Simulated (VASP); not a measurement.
Set up this calculation in VASP 6.6.1, as the native input.

| Property | Result |
| --- | --- |
| Task | single point |
| Functional | PBEsol |
| Potentials or basis | VASP PAW PBE potentials, release 64 (Na_pv, Cm, O) |
| Cutoff | 520 eV |
| k mesh | 8 × 8 × 8 |
| Occupations | gaussian, width 0.05 eV |
| Spin | collinear spin |
| Starting moments | [0.0, 6.91, 0.0, 0.0] μB |
| Dipole correction | no |
| Further INCAR settings | ALGO = Normal; EDIFF = 1e-06; NBANDS = 30 |

The structure of NaCmO2 lies in POSCAR:

```
NaCmO2
1.0
    1.7509240987      1.0108964997      5.5800500942
   -1.7509240987      1.0108964997      5.5800500942
    0.0000000000     -2.0217929994      5.5800500942
Na Cm O
1 1 2
Direct
    0.5000000000      0.5000000000      0.5000000000
    0.0000000000      0.0000000000      0.0000000000
    0.2609098276      0.2609098276      0.2609098276
    0.7390901724      0.7390901724      0.7390901724
```

These files were run (other wordings do the same):

INCAR

```
SYSTEM = NaCmO2
ALGO = Normal
EDIFF = 1E-6
ENCUT = 520
GGA = PS
ISIF = 2
ISMEAR = 0
ISPIN = 2
LASPH = .True.
LCHARG = .False.
LMAXMIX = 6
LORBIT = 11
LREAL = .False.
LWAVE = .False.
MAGMOM = 0 6.91 0 0
NBANDS = 30
NELM = 150
PREC = Accurate
SIGMA = 0.05
```

KPOINTS

```
k-points
0
Gamma
  8 8 8
  0 0 0
```

Potentials or basis: VASP PAW PBE potentials, release 64 (Na_pv, Cm, O).

Command:

```console
$ cat potpaw_PBE.64/Na_pv/POTCAR potpaw_PBE.64/Cm/POTCAR potpaw_PBE.64/O/POTCAR > POTCAR
$ mpirun -np 1 vasp_std > vasp.out
```

Results of the run:

* Pressure: -0.6 GPa
* Largest force: 0.004 eV/Å
* Band gap on the k mesh: 0.94 eV
* Net moment: 7.00 μB per cell
* Site moments: Na +0.00; Cm +6.69; O +0.01 μB
* Valence electrons inside the program's atomic spheres: Na 6.04; Cm 16.39; O 4.97

Caveat: the magnetic or orbital state may not be the lowest; the PAW data sets were made with another functional, which shifts forces and pressure a little; spin-orbit coupling is left out, which moves the levels of the heavy elements.

Run time: 9.1 min on 1 thread of Intel(R) Xeon(R) Platinum 8488C (Sapphire Rapids) (shared host), peak memory 0.57 GiB.
